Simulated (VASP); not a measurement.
# CuI (F-43m) in VASP: single point with PBE

Aim: the single point of CuI with PBE.

All numbers are computed with VASP 6.6.1; they aren't measurements. Logs are shortened: lines on timing, memory, paths and dates and some standing lists are left out, and cuts for length are marked.

### 1 The cell of the first run

It takes space group F-43m (No. 216, cubic). The conventional cell has a = 6.063 Å, b = 6.063 Å, c = 6.063 Å, α = 90.00°, β = 90.00°, γ = 90.00°. Within 3.5 Å of Cu (site symmetry -43m) lie 4 I at 2.63 Å. Within 3.5 Å of I (site symmetry -43m) lie 4 Cu at 2.63 Å.

### 2 Single point, PBE

Input file INCAR:

```
SYSTEM = CuI
PREC = Accurate
ENCUT = 600
EDIFF = 1E-6
ISMEAR = 0
SIGMA = 0.1
LREAL = .FALSE.
LASPH = .TRUE.
NELM = 120
ALGO = Normal
ISIF = 2
LWAVE = .FALSE.
LCHARG = .TRUE.
GGA = PE
LELF = .TRUE.
LVHAR = .TRUE.
NBANDS = 16
GGA_COMPAT = .FALSE.
```

Input file KPOINTS:

```
Automatic mesh
0
G
  6 6 6
  0 0 0
```

Input file POSCAR:

```
CuI
1.0
    0.0000000000      3.0315000000      3.0315000000
    3.0315000000      0.0000000000      3.0315000000
    3.0315000000      3.0315000000      0.0000000000
Cu I
1 1
Direct
    0.2500000000      0.2500000000      0.2500000000
    0.0000000000      0.0000000000      0.0000000000
```

Potentials or basis: VASP PAW PBE potentials, release 64 (Cu, I).

Launch:

```console
$ cat potpaw_PBE.64/Cu/POTCAR potpaw_PBE.64/I/POTCAR > POTCAR
$ mpirun -np 1 vasp_std > vasp.out
```

OUTCAR:

```text
SYSTEM = CuI
   PREC = Accurate
   ENCUT = 600
   EDIFF = 1E-6
   ISMEAR = 0
   LREAL = .FALSE.
   LASPH = .TRUE.
   NELM = 120
   ISIF = 2
   GGA = PE

 ion  position               nearest neighbor table
   1  0.250  0.250  0.250-   2 2.63   2 2.63   2 2.63   2 2.63
   2  0.000  0.000  0.000-   1 2.63   1 2.63   1 2.63   1 2.63

  LATTYP: Found a face centered cubic cell.
 ALAT       =     6.0630000000

  Lattice vectors:

 A1 = (   0.0000000000,   3.0315000000,   3.0315000000)
 A2 = (   3.0315000000,   0.0000000000,   3.0315000000)
 A3 = (   3.0315000000,   3.0315000000,   0.0000000000)

Analysis of symmetry for initial positions (statically):
=====================================================================
 Subroutine PRICEL returns:
 Original cell was already a primitive cell.

 Routine SETGRP: Setting up the symmetry group for a
 face centered cubic supercell.

 Subroutine GETGRP returns: Found 24 space group operations
 (whereof 24 operations were pure point group operations)
 out of a pool of 48 trial point group operations.

The static configuration has the point symmetry T_d .

Analysis of symmetry for dynamics (positions and initial velocities):
=====================================================================
 Subroutine PRICEL returns:
 Original cell was already a primitive cell.

 Routine SETGRP: Setting up the symmetry group for a
 face centered cubic supercell.

 Subroutine GETGRP returns: Found 24 space group operations
 (whereof 24 operations were pure point group operations)
 out of a pool of 48 trial point group operations.

The dynamic configuration has the point symmetry T_d .

 Subroutine INISYM returns: Found 24 space group operations
 (whereof 24 operations are pure point group operations),
 and found     1 'primitive' translations

----------------------------------------------------------------------------------------

                                     Primitive cell

  volume of cell :      55.7189

  direct lattice vectors                    reciprocal lattice vectors
     0.000000000  3.031500000  3.031500000    -0.164934851  0.164934851  0.164934851
     3.031500000  0.000000000  3.031500000     0.164934851 -0.164934851  0.164934851
     3.031500000  3.031500000  0.000000000     0.164934851  0.164934851 -0.164934851

  length of vectors
[... 71 lines left out ...]
   ENCUT  =  600.0 eV  44.10 Ry    6.64 a.u.   8.56  8.56  8.56*2*pi/ulx,y,z
   NELM   =    120;   NELMIN=  2; NELMDL= -5     # of ELM steps
   EDIFF  = 0.1E-05   stopping-criterion for ELM
   LREAL  =      F    real-space projection
   EDIFFG = 0.1E-04   stopping-criterion for IOM
   NSW    =      0    number of steps for IOM
   IBRION =     -1    ionic relax: 0-MD 1-quasi-New 2-CG
   NFREE  =      0    steps in history (QN), initial steepest desc. (CG)
   ISIF   =      2    stress and relaxation
   ISYM   =      2    0-nonsym 1-usesym 2-fastsym
   POTIM  = 0.5000    time-step for ionic-motion
   TEBEG  =    0.0;   TEEND  =   0.0 temperature during run
   PSTRESS=    0.0 pullay stress
   NELECT =      18.0000    total number of electrons
   NUPDOWN=      -1.0000    fix difference up-down
   EMIN   =  10.00;   EMAX   =-10.00  energy-range for DOS
   EFERMI =   0.00;   METHOD = LEGACY
   ISMEAR =     0;   SIGMA  =   0.10  broadening in eV -4-tet -1-fermi 0-gaus
   EFERMI_NEDOS =   21; number of points for ismear=-14 and -15
   IALGO  =     38    algorithm
   IMIX   =      4    mixing-type and parameters
     AMIX     =   0.40;   BMIX     =  1.00
     AMIX_MAG =   1.60;   BMIX_MAG =  1.00
  volume/ion in A,a.u.               =      27.86       188.00
  Fermi-wavevector in a.u.,A,eV,Ry     =   1.123306  2.122741 17.168055  1.261816
  Thomas-Fermi vector in A             =   2.259971
   LORBIT       =      0    0 simple, 1 ext, 2 COOP (PROOUT), +10 PAW based schemes
   GGA     = PE    functional components
   LHFCALC =     F    Hartree Fock is set to
   AEXX    =    0.0000 exact exchange contribution
   IVDW    =     0    specifies the selected vdW correction
   LEPSILON=     F    determine dielectric tensor
   LRPA    =     F    only Hartree local field effects (RPA)
 non-spin polarized calculation
 Gauss-broadening in eV      SIGMA  =   0.10
  energy-cutoff  :      600.00
  volume of cell :       55.72
 maximum number of plane-waves:      1874
 NGX is ok and might be reduce to    36

 number of electron      18.0000006 magnetization

 Free energy of the ion-electron system (eV)
  ---------------------------------------------------
  ext. energy  EPLUGINS =         0.00000000
  ---------------------------------------------------
  free energy    TOTEN  =        -5.55972587 eV

  energy without entropy =       -5.55972587  energy(sigma->0) =       -5.55972587

 E-fermi :   4.8679     XC(G=0):  -8.9362

 val. band max:        4.4318319724   @ k =   0.0000   0.0000   0.0000
 cond. band min:       5.5746101955   @ k =   0.0000   0.0000   0.0000
 fundamental gap:      1.1427782231
 Fermi energy:         4.8678861168

 k-point     1 :       0.0000    0.0000    0.0000
  band No.  band energies     occupation
      1      -9.5782      2.00000
      2       0.7932      2.00000
      3       0.7932      2.00000
      4       0.7932      2.00000
      5       2.5810      2.00000
      6       2.5810      2.00000
[... 281 lines left out ...]
      3       0.1590      2.00000
      4       0.6158      2.00000
      5       2.5356      2.00000
      6       2.5404      2.00000
[... 8 lines left out ...]
     15      15.9430      0.00000
     16      16.4780      0.00000

------------------------ aborting loop because EDIFF is reached ----------------------------------------

  FORCE on cell =-STRESS in cart. coord.  units (eV):
  Direction    XX          YY          ZZ          XY          YZ          ZX
  --------------------------------------------------------------------------------------
  -------------------------------------------------------------------------------------
  Total        0.1221347      0.1221347      0.1221347      0.0000000      0.0000000      0.0000000
  in kB        3.5119396      3.5119396      3.5119396      0.0000000      0.0000000      0.0000000
  external PRESSURE =       3.5119396 kB  Pullay stress =       0.0000000 kB

 VOLUME and BASIS-vectors are now :
 -----------------------------------------------------------------------------
  energy-cutoff  :      600.00
  volume of cell :       55.72
      direct lattice vectors                 reciprocal lattice vectors
     0.000000000  3.031500000  3.031500000    -0.164934851  0.164934851  0.164934851
     3.031500000  0.000000000  3.031500000     0.164934851 -0.164934851  0.164934851
     3.031500000  3.031500000  0.000000000     0.164934851  0.164934851 -0.164934851

 POSITION                                       TOTAL-FORCE (eV/Angst)
 -----------------------------------------------------------------------------------
      1.51575      1.51575      1.51575         0.000000     -0.000000     -0.000000
      0.00000      0.00000      0.00000        -0.000000      0.000000      0.000000
 -----------------------------------------------------------------------------------
    total drift:                                0.000000      0.000000      0.000000

  FREE ENERGIE OF THE ION-ELECTRON SYSTEM (eV)
  ---------------------------------------------------
  free  energy   TOTEN  =        -5.5597258724 eV

  energy  without entropy=       -5.5597258724  energy(sigma->0) =       -5.55972587
```

stdout:

```text
POSCAR found type information on POSCAR CuI
 POSCAR found :  2 types and       2 ions
 scaLAPACK will be used
 LDA part: xc-table for (Slater+PW92), standard interpolation
 POSCAR, INCAR and KPOINTS ok, starting setup
 FFT: planning ... GRIDC
 FFT: planning ... GRID_SOFT
 FFT: planning ... GRID
 WAVECAR not read
 entering main loop
```

It took 22 s on 1 thread of Intel Xeon 8481C, shared host; peak memory 0.21 GiB.

What came out:

| Quantity | Value |
| --- | --- |
| Free energy | -5.5597 eV |
| Pressure | 0.4 GPa |
| Band gap on the k mesh | 1.14 eV |

Caveat: spin-orbit coupling is left out, which moves the levels of the heavy elements. As with any semilocal functional, this PBE gap is likely too small.
